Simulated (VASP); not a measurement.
Set up this calculation in VASP 6.6.1, as the native input.

```
Task                   : relaxation of shape and atoms at fixed volume
Functional             : PBE
Potentials or basis    : VASP PAW PBE potentials, release 64 (Bi_d, O)
Cutoff                 : 600 eV
k mesh                 : 10 × 10 × 10
Occupations            : gaussian, width 0.1 eV
Spin                   : no spin polarisation
Dipole correction      : no
Further INCAR settings : ALGO = Normal; EDIFF = 1e-07; IBRION = 2; EDIFFG = -0.01; NSW = 50; ISIF = 4
```

The structure of BiO4 lies in POSCAR:

```
BiO4
1.0
   -2.2060845462      2.2060845462      3.9711518978
    2.2060845462     -2.2060845462      3.9711518978
    2.2060845462      2.2060845462     -3.9711518978
Bi O
1 4
Direct
    0.0000000000      0.0000000000      0.0000000000
    0.8379528643      0.3379528643      0.5000000000
    0.6620471357      0.1620471357      0.5000000000
    0.1620471357      0.6620471357      0.5000000000
    0.3379528643      0.8379528643      0.5000000000
```

These files were run (other wordings do the same):

INCAR

```
SYSTEM = BiO4
ALGO = Normal
EDIFF = 1E-7
EDIFFG = -0.01
ENCUT = 600
GGA = PE
GGA_COMPAT = .FALSE.
IBRION = 2
ISIF = 4
ISMEAR = 0
LASPH = .TRUE.
LCHARG = .FALSE.
LREAL = .FALSE.
LWAVE = .FALSE.
NELM = 120
NELMIN = 4
NSW = 50
PREC = Accurate
SIGMA = 0.1
```

KPOINTS

```
k-points
0
G
  10 10 10
  0 0 0
```

Potentials or basis: VASP PAW PBE potentials, release 64 (Bi_d, O).

Run with:

```bash
$ cat potpaw_PBE.64/Bi_d/POTCAR potpaw_PBE.64/O/POTCAR > POTCAR
$ mpirun -np 1 vasp_std > vasp.out
```

It gave:

```yaml
Energy_gained_by_relaxing: 0.4 meV/atom
Ionic_steps: 6
Pressure_after_relaxing: -6.1 GPa
Band_gap_on_the_k_mesh: zero (an odd number of electrons rules out a gap without spin polarisation)
```

Caveat: spin-orbit coupling is left out, which moves the levels of the heavy elements; an odd number of electrons without spin polarisation forces a metal; a magnetic or distorted state may lie lower.

Wall time 17 min on 1 thread of Oxide Virtual Turin-like Processor (shared host), peak memory 0.34 GiB.
